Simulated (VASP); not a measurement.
MgS: single point with PBE

The system is MgS.

```xyz
2
Lattice="0.0000 2.5626 2.6016 2.5626 0.0000 2.6016 2.5626 2.5626 0.0000" Properties=species:S:1:pos:R:3 pbc="T T T"
Mg    0.0000    0.0000    0.0000
S     2.5626    2.5626    2.6016
```

This cell differs from its parent crystal: strain -0.015 along x and y, +0.000 along z.

```
Program                : VASP 6.6.1
Task                   : single point
Functional             : PBE
Potentials or basis    : VASP PAW PBE potentials, release 64 (Mg, S)
Cutoff                 : 600 eV
k mesh                 : 8 × 8 × 8
Occupations            : gaussian, width 0.05 eV
Spin                   : no spin polarisation
Dipole correction      : no
Further INCAR settings : ALGO = Normal; EDIFF = 1e-06; NBANDS = 11
```

| Property | Result |
| --- | --- |
| Pressure | 3.4 GPa |
| Band gap on the k mesh | 2.77 eV (least direct gap 3.91 eV) |

Stress tensor (GPa, compression positive):
```
4.05 0.00 0.00
0.00 4.05 0.00
0.00 0.00 2.22
```

Levels at points of the mesh, in eV from the valence-band top:
```tsv
k point	band 1	band 2	band 3	band 4	band 5	band 6	band 7	band 8	band 9
(0.00, 0.00, 0.00)	-12.88	-0.06	-0.06	0.00	3.91	7.79	7.95	7.95	10.23
(0.50, 0.00, 0.00)	-11.50	-5.03	-0.69	-0.64	4.55	6.82	6.98	10.41	12.28
(0.50, 0.50, 0.00)	-11.15	-4.41	-1.75	-1.75	2.86	4.30	12.16	12.84	13.72
(0.50, 0.00, 0.50)	-11.09	-4.39	-1.88	-1.75	2.77	4.24	12.31	12.87	13.40
```

It took 19 s on 1 thread of Intel(R) Xeon(R) Platinum 8375C CPU @ 2.90GHz (Ice Lake), with other jobs on the host, peak memory 0.18 GiB.

Caveat: the cell differs from its parent crystal (strain -0.015 along x and y, +0.000 along z); the cell stands under pressure. A k mesh can miss the band edges.
